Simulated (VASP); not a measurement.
# Ca2Al2O3 (R-3m) in VASP: relaxation of cell and atoms with PBE

Aim: the relaxation of cell and atoms of Ca2Al2O3 with PBE.

All numbers are computed with VASP 6.6.1; they aren't measurements. Logs are shortened: lines on timing, memory, paths and dates and some standing lists are left out, and cuts for length are marked.

**1. The cell of the first run**

Symmetry: R-3m, No. 166, trigonal system. Conventional cell: a = 5.378 Å, b = 5.378 Å, c = 12.498 Å, α = 90.00°, β = 90.00°, γ = 120.00°. Within 3.4 Å of Ca (site symmetry -3m) lie 6 O at 2.60 Å and 8 Al at 3.04 to 3.30 Å. Ca (site symmetry -3m) has 6 O at 2.69 Å and 8 Al at 3.21 to 3.25 Å within 3.5 Å. Within 2.4 Å of Al (site symmetry 3m) lie 3 O at 1.83 Å. O (site symmetry 2/m) has 2 Al at 1.83 Å within 2.4 Å.

The cell was generated, and may not be a known phase.

**2. Relaxation of cell and atoms, PBE**

INCAR reads:

```
ALGO = Normal
EDIFF = 1E-6
EDIFFG = -0.01
ENCUT = 600
GGA = PE
IBRION = 2
ISIF = 3
ISMEAR = 0
LASPH = True
LCHARG = False
LREAL = False
LWAVE = False
NELM = 60
NSW = 100
PREC = Accurate
SIGMA = 0.1
```

KPOINTS reads:

```
k-points
0
Gamma
  6 6 6
```

POSCAR reads:

```
Ca2Al2O3
1.0
    2.6890164961      1.5525043979      4.1661641358
   -2.6890164961      1.5525043979      4.1661641358
    0.0000000000     -3.1050087958      4.1661641358
Ca Al O
2 2 3
Direct
    0.0000000000      0.0000000000      0.0000000000
    0.5000000000      0.5000000000      0.5000000000
    0.7565436291      0.7565436291      0.7565436291
    0.2434563709      0.2434563709      0.2434563709
    0.5000000000      0.0000000000      0.0000000000
    0.0000000000      0.0000000000      0.5000000000
    0.0000000000      0.5000000000      0.0000000000
```

Potentials or basis: VASP PAW PBE potentials, release 64 (Ca_sv, Al, O).

On the command line:

```sh
cat potpaw_PBE.64/Ca_sv/POTCAR potpaw_PBE.64/Al/POTCAR potpaw_PBE.64/O/POTCAR > POTCAR
mpirun -np 1 vasp_std > vasp.out
```

OUTCAR:

```text
EDIFF = 1E-6
   EDIFFG = -0.01
   ENCUT = 600
   GGA = PE
   IBRION = 2
   ISIF = 3
   ISMEAR = 0
   LASPH = True
   LREAL = False
   NELM = 60
   NSW = 100
   PREC = Accurate

 ion  position               nearest neighbor table
   1  0.000  0.000  0.000-   3 3.04   4 3.04
   2  0.500  0.500  0.500-   3 3.21   4 3.21   4 3.25   4 3.25   3 3.25   3 3.25   4 3.25   3 3.25

   3  0.757  0.757  0.757-   5 1.83   7 1.83   6 1.83   1 3.04   2 3.21   2 3.25   2 3.25   2 3.25

   4  0.243  0.243  0.243-   5 1.83   7 1.83   6 1.83   1 3.04   2 3.21   2 3.25   2 3.25   2 3.25

   5  0.500  0.000  0.000-   3 1.83   4 1.83
   6  0.000  0.000  0.500-   3 1.83   4 1.83
   7  0.000  0.500  0.000-   3 1.83   4 1.83

  LATTYP: Found a trigonal (rhomboedric) cell.
 ALAT       =     5.1959602797
 COS(alpha) =     0.4643448513

  Lattice vectors:

 A1 = (   2.6890164961,   1.5525043979,   4.1661641358)
 A2 = (  -2.6890164961,   1.5525043979,   4.1661641358)
 A3 = (   0.0000000000,  -3.1050087958,   4.1661641358)

Analysis of symmetry for initial positions (statically):
=====================================================================
 Subroutine PRICEL returns:
 Original cell was already a primitive cell.

 Routine SETGRP: Setting up the symmetry group for a
 trigonal (rhombohedral) supercell.

 Subroutine GETGRP returns: Found 12 space group operations
 (whereof 12 operations were pure point group operations)
 out of a pool of 12 trial point group operations.

The static configuration has the point symmetry D_3d.

Analysis of symmetry for dynamics (positions and initial velocities):
=====================================================================
 Subroutine PRICEL returns:
 Original cell was already a primitive cell.

 Routine SETGRP: Setting up the symmetry group for a
 trigonal (rhombohedral) supercell.

 Subroutine GETGRP returns: Found 12 space group operations
 (whereof 12 operations were pure point group operations)
 out of a pool of 12 trial point group operations.

The dynamic configuration has the point symmetry D_3d.

 Subroutine INISYM returns: Found 12 space group operations
 (whereof 12 operations are pure point group operations),
 and found     1 'primitive' translations

----------------------------------------------------------------------------------------

                                     Primitive cell

  volume of cell :     104.3552

  direct lattice vectors                    reciprocal lattice vectors
     2.689016496  1.552504398  4.166164136     0.185941589  0.107353426  0.080009650
    -2.689016496  1.552504398  4.166164136    -0.185941589  0.107353426  0.080009650
     0.000000000 -3.105008796  4.166164136     0.000000000 -0.214706853  0.080009650

  length of vectors
     5.195960280  5.195960280  5.195960280     0.229130043  0.229130043  0.229130043

  position of ions in fractional coordinates (direct lattice)
     0.000000000  0.000000000  0.000000000
     0.500000000  0.500000000  0.500000000
     0.756543629  0.756543629  0.756543629
     0.243456371  0.243456371  0.243456371
     0.500000000  0.000000000  0.000000000
     0.000000000  0.000000000  0.500000000
     0.000000000  0.500000000  0.000000000

  ion indices of the primitive-cell ions
   primitive index   ion index
                 1           1
                 2           2
                 3           3
                 4           4
                 5           5
                 6           6
                 7           7

----------------------------------------------------------------------------------------

 KPOINTS: k-points

Automatic generation of k-mesh.
 Grid dimensions read from file:
 generate k-points for:    6    6    6

 Generating k-lattice:

  Cartesian coordinates                     Fractional coordinates (reciprocal lattice)
     0.030990265  0.017892238  0.013334942     0.166666667  0.000000000  0.000000000
    -0.030990265  0.017892238  0.013334942     0.000000000  0.166666667  0.000000000
     0.000000000 -0.035784475  0.013334942     0.000000000  0.000000000  0.166666667

  Length of vectors
     0.038188341  0.038188341  0.038188341

  Shift w.r.t. Gamma in fractional coordinates (k-lattice)
     0.000000000  0.000000000  0.000000000

 Subroutine IBZKPT returns following result:
 ===========================================

 Found     32 irreducible k-points:

 Following reciprocal coordinates:
            Coordinates               Weight
  0.000000  0.000000  0.000000      1.000000
  0.166667  0.000000 -0.000000      6.000000
  0.333333  0.000000 -0.000000      6.000000
  0.500000 -0.000000 -0.000000      3.000000
  0.166667  0.166667 -0.000000      6.000000
  0.333333  0.166667 -0.000000     12.000000
[... 16 lines left out ...]
  0.500000  0.500000  0.166667      6.000000
 -0.333333  0.500000  0.166667     12.000000
 [... further k-points ...]
   k-points           NKPTS =     32   k-points in BZ     NKDIM =     32   number of bands    NBANDS=     26
   number of dos      NEDOS =    301   number of ions     NIONS =      7
   total plane-waves  NPLWV =  74088
   dimension x,y,z NGX =    42 NGY =   42 NGZ =   42
   dimension x,y,z NGXF=    84 NGYF=   84 NGZF=   84
   ions per type =               2   2   3
   NGX,Y,Z   is equivalent  to a cutoff of  13.44, 13.44, 13.44 a.u.
   NGXF,Y,Z  is equivalent  to a cutoff of  26.88, 26.88, 26.88 a.u.
 SYSTEM =  unknown system
   PREC   = accura    normal or accurate (medium, high low for compatibility)
   ISTART =      0    job   : 0-new  1-cont  2-samecut
   ICHARG =      2    charge: 1-file 2-atom 10-const
   ISPIN  =      1    spin polarized calculation?
   LNONCOLLINEAR =      F non collinear calculations
   LSORBIT =      F    spin-orbit coupling
   LASPH  =      T    aspherical Exc in radial PAW
   ENCUT  =  600.0 eV  44.10 Ry    6.64 a.u.  10.38 10.38 10.38*2*pi/ulx,y,z
   NELM   =     60;   NELMIN=  2; NELMDL= -5     # of ELM steps
   EDIFF  = 0.1E-05   stopping-criterion for ELM
   LREAL  =      F    real-space projection
   EDIFFG = -.1E-01   stopping-criterion for IOM
   NSW    =    100    number of steps for IOM
   IBRION =      2    ionic relax: 0-MD 1-quasi-New 2-CG
   NFREE  =      1    steps in history (QN), initial steepest desc. (CG)
   ISIF   =      3    stress and relaxation
   ISYM   =      2    0-nonsym 1-usesym 2-fastsym
   POTIM  = 0.5000    time-step for ionic-motion
   TEBEG  =    0.0;   TEEND  =   0.0 temperature during run
   PSTRESS=    0.0 pullay stress
   NELECT =      44.0000    total number of electrons
   NUPDOWN=      -1.0000    fix difference up-down
   EMIN   =  10.00;   EMAX   =-10.00  energy-range for DOS
   EFERMI =   0.00;   METHOD = LEGACY
   ISMEAR =     0;   SIGMA  =   0.10  broadening in eV -4-tet -1-fermi 0-gaus
   EFERMI_NEDOS =   21; number of points for ismear=-14 and -15
   IALGO  =     38    algorithm
   IMIX   =      4    mixing-type and parameters
     AMIX     =   0.40;   BMIX     =  1.00
     AMIX_MAG =   1.60;   BMIX_MAG =  1.00
  volume/ion in A,a.u.               =      14.91       100.60
  Fermi-wavevector in a.u.,A,eV,Ry     =   1.227593  2.319814 20.503771  1.506985
  Thomas-Fermi vector in A             =   2.362551
   LORBIT       =      0    0 simple, 1 ext, 2 COOP (PROOUT), +10 PAW based schemes
   GGA     = PE    functional components
   LHFCALC =     F    Hartree Fock is set to
   AEXX    =    0.0000 exact exchange contribution
   IVDW    =     0    specifies the selected vdW correction
   LEPSILON=     F    determine dielectric tensor
   LRPA    =     F    only Hartree local field effects (RPA)
 conjugate gradient relaxation of ions
 non-spin polarized calculation
 Gauss-broadening in eV      SIGMA  =   0.10
  energy-cutoff  :      600.00
  volume of cell :      104.36
 maximum number of plane-waves:      3521
 NGX is ok and might be reduce to    42

--------------------------------------- Ionic step        1  -------------------------------------------

 number of electron      43.9999998 magnetization

 Free energy of the ion-electron system (eV)
  ---------------------------------------------------
  ext. energy  EPLUGINS =         0.00000000
  ---------------------------------------------------
  free energy    TOTEN  =       -42.18180648 eV

  energy without entropy =      -42.17889661  energy(sigma->0) =      -42.18035155

 E-fermi :   5.6565     XC(G=0): -10.0149

 val. band max:        5.5610466600   @ k =   0.5000   0.5000   0.5000
 cond. band min:       5.6889736378   @ k =   0.1667   0.0000  -0.0000
 fundamental gap:      0.1279269778
 Fermi energy:         5.6564550993

 k-point     1 :       0.0000    0.0000    0.0000
  band No.  band energies     occupation
      1     -35.7022      2.00000
      2     -35.6166      2.00000
      3     -16.7863      2.00000
      4     -16.7863      2.00000
      5     -16.7583      2.00000
      6     -16.6602      2.00000
[... 18 lines left out ...]
     25       8.5367      0.00000
     26       8.5367      0.00000
[... 812 lines left out ...]
 POSITION                                       TOTAL-FORCE (eV/Angst)
 -----------------------------------------------------------------------------------
      0.00000      0.00000     12.52347        -0.000000     -0.000000     -0.000000
      0.00000      0.00000      6.26173         0.000000      0.000000     -0.000000
      0.00000      0.00000      9.47876         0.000000      0.000000      0.017023
      0.00000      0.00000      3.04471        -0.000000     -0.000000     -0.017023
     -1.34948     -0.77913     10.43622        -0.000000     -0.000000     -0.000000
      0.00000      1.55825     10.43622         0.000000     -0.000000     -0.000000
      1.34948     -0.77913     10.43622         0.000000      0.000000     -0.000000
 -----------------------------------------------------------------------------------
    total drift:                                0.000000      0.000000      0.000000

  FREE ENERGIE OF THE ION-ELECTRON SYSTEM (eV)
  ---------------------------------------------------
  free  energy   TOTEN  =       -42.1843347478 eV

  energy  without entropy=      -42.1815898194  energy(sigma->0) =      -42.18296228

--------------------------------------- Ionic step        5  -------------------------------------------

 number of electron      43.9999998 magnetization

 Free energy of the ion-electron system (eV)
  ---------------------------------------------------
  ext. energy  EPLUGINS =         0.00000000
  ---------------------------------------------------
  free energy    TOTEN  =       -42.18434369 eV

  energy without entropy =      -42.18159952  energy(sigma->0) =      -42.18297161

 E-fermi :   5.6060     XC(G=0):  -9.9718

 val. band max:        5.4740239316   @ k =   0.5000   0.5000   0.5000
 cond. band min:       5.6401778483   @ k =   0.1667   0.0000  -0.0000
 fundamental gap:      0.1661539167
 Fermi energy:         5.6060403487

 k-point     1 :       0.0000    0.0000    0.0000
  band No.  band energies     occupation
      1     -35.8078      2.00000
      2     -35.7231      2.00000
      3     -16.8864      2.00000
      4     -16.8864      2.00000
      5     -16.8609      2.00000
      6     -16.7644      2.00000
[... 18 lines left out ...]
     25       8.4360      0.00000
     26       8.4360      0.00000
[... 689 lines left out ...]
 POSITION                                       TOTAL-FORCE (eV/Angst)
 -----------------------------------------------------------------------------------
      0.00000      0.00000      0.00000         0.000000      0.000000     -0.000000
      0.00000      0.00000      6.26164        -0.000000      0.000000     -0.000000
      0.00000      0.00000      9.47932         0.000000      0.000000      0.005105
      0.00000      0.00000      3.04397        -0.000000     -0.000000     -0.005105
      1.34963      0.77921      2.08721         0.000000      0.000000     -0.000000
      0.00000     -1.55842      2.08721         0.000000      0.000000     -0.000000
     -1.34963      0.77921      2.08721         0.000000      0.000000     -0.000000
 -----------------------------------------------------------------------------------
    total drift:                               -0.000000      0.000000     -0.000000

  FREE ENERGIE OF THE ION-ELECTRON SYSTEM (eV)
  ---------------------------------------------------
  free  energy   TOTEN  =       -42.1843436946 eV

  energy  without entropy=      -42.1815995174  energy(sigma->0) =      -42.18297161

 reached required accuracy - stopping structural energy minimisation
```

Wall time 5.9 min (1 thread of AMD EPYC 9R14 (Zen 4), shared host); peak memory 0.3 GiB.

What came out:

| Property | Result |
| --- | --- |
| Free energy | -42.1843 eV |
| Relaxed volume | 15.05 Å³/atom |
| Relaxed cell | a = 5.210 Å, b = 5.210 Å, c = 5.210 Å, α = 62.41°, β = 62.41°, γ = 62.41° |
| Space group after relaxing (to 0.1 Å) | R-3m (No. 166) |
| Energy gained by relaxing | 0.4 meV/atom |
| Ionic steps | 5 |
| Pressure after relaxing | 0.0 GPa |
| Largest force after relaxing | 0.005 eV/Å |
| Band gap on the k mesh | zero (bands 22 and 23 overlap by 0.49 eV) |

Forces in eV/Å, atoms in the order of the input:
```
Ca   0.000  0.000  0.000
Ca   0.000  0.000  0.000
Al   0.000  0.000  0.005
Al   0.000  0.000 -0.005
O    0.000  0.000  0.000
O    0.000  0.000  0.000
O    0.000  0.000  0.000
```

Stress tensor (GPa, compression positive):
```
-0.04  0.00  0.00
 0.00 -0.04  0.00
 0.00  0.00  0.10
```

Step by step:
```
step  energy change (eV)  largest force (eV/Å)  pressure (GPa)  volume (Å³)
   1              0.0000                0.0053            0.77       104.36
   2             -0.0020                0.1064           -0.22       105.44
   3             -0.0021                0.0858           -0.02       105.22
   4             -0.0025                0.0170            0.00       105.34
   5             -0.0025                0.0051            0.00       105.36
```

Final structure:
```yaml
crystal:
  lattice:
    - [2.69926, 1.55842, 4.17443]
    - [-2.69926, 1.55842, 4.17443]
    - [0.00000, -3.11684, 4.17443]
  atoms:
    - { symbol: Ca, position: [0.00000, 0.00000, 0.00000] }
    - { symbol: Ca, position: [0.50000, 0.50000, 0.50000] }
    - { symbol: Al, position: [0.75694, 0.75694, 0.75694] }
    - { symbol: Al, position: [0.24306, 0.24306, 0.24306] }
    - { symbol: O, position: [0.50000, 0.00000, 0.00000] }
    - { symbol: O, position: [0.00000, 0.00000, 0.50000] }
    - { symbol: O, position: [0.00000, 0.50000, 0.00000] }
```

The gap in the log of VASP goes by the Fermi energy; the results here count the filled bands.